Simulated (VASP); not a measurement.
Input of a VASP 6.6.1 run:

POSCAR

```
SnSe2
1.0
    3.8390104175      0.0000000000      0.0000000000
   -1.9195052087      3.3246805470      0.0000000000
    0.0000000000      0.0000000000      6.5641545587
Sn Se
1 2
Direct
    0.0000000000      0.0000000000      0.0000000000
    0.3333333333      0.6666666667      0.2399667426
    0.6666666667      0.3333333333      0.7600332574
```

File INCAR.step1:

```
SYSTEM = SnSe2
PREC     = Accurate       ! precision mode
ENCUT    = 520            ! plane-wave cutoff, eV
ISMEAR   = 0              ! smearing method
SIGMA    = 0.02           ! smearing width, eV
LREAL    = .False.        ! projectors in reciprocal space
LASPH    = .True.         ! aspherical terms in the spheres
NELM     = 80             ! most SCF steps
NBANDS   = 20             ! bands
GGA      = PE             ! functional
ALGO     = Normal         ! electronic algorithm
EDIFF    = 1E-4           ! SCF threshold, eV
LWAVE    = .True.         ! write WAVECAR
LCHARG   = .False.        ! write CHGCAR
```

INCAR.step2

```
SYSTEM = SnSe2
PREC     = Accurate       ! precision mode
ENCUT    = 520            ! plane-wave cutoff, eV
EDIFF    = 1E-7           ! SCF threshold, eV
ISMEAR   = 0              ! smearing method
SIGMA    = 0.02           ! smearing width, eV
LREAL    = .False.        ! projectors in reciprocal space
LASPH    = .True.         ! aspherical terms in the spheres
NELM     = 80             ! most SCF steps
ALGO     = Normal         ! electronic algorithm
ISIF     = 2              ! what is computed and relaxed
LWAVE    = .False.        ! write WAVECAR
LCHARG   = .False.        ! write CHGCAR
METAGGA  = R2SCAN         ! meta-GGA
LMIXTAU  = .True.       
IVDW     = 12             ! dispersion correction
VDW_S6   = 1.0          
VDW_S8   = 0.78981345   
VDW_A1   = 0.49484001   
VDW_A2   = 5.73083694   
NBANDS   = 20             ! bands
ISTART   = 1
```

KPOINTS

```
regular mesh
0
Gamma
  12 12 4
  0 0 0
```

Potentials or basis: VASP PAW PBE potentials, release 64 (Sn_d, Se).

Launch:

```console
$ cat potpaw_PBE.64/Sn_d/POTCAR potpaw_PBE.64/Se/POTCAR > POTCAR
$ cp INCAR.step1 INCAR
$ mpirun -np 1 vasp_std > vasp.out
$ cp INCAR.step2 INCAR
$ mpirun -np 1 vasp_std > vasp.out
```

(1) What does it give for the band gap on the k mesh?

(2) What does it give for the dispersion energy per atom?

Results:

(1) 1.04 eV (least direct gap 1.46 eV).

(2) -0.155 eV.

Caveat: spin-orbit coupling is left out, which moves the levels of the heavy elements.

Time and hardware: the r2SCAN+D3(BJ) single point behind this (3 atoms in its input) needed 5.8 min on one MPI rank of Intel Xeon Platinum 8488C (Sapphire Rapids). The host was shared, so the time is rough.
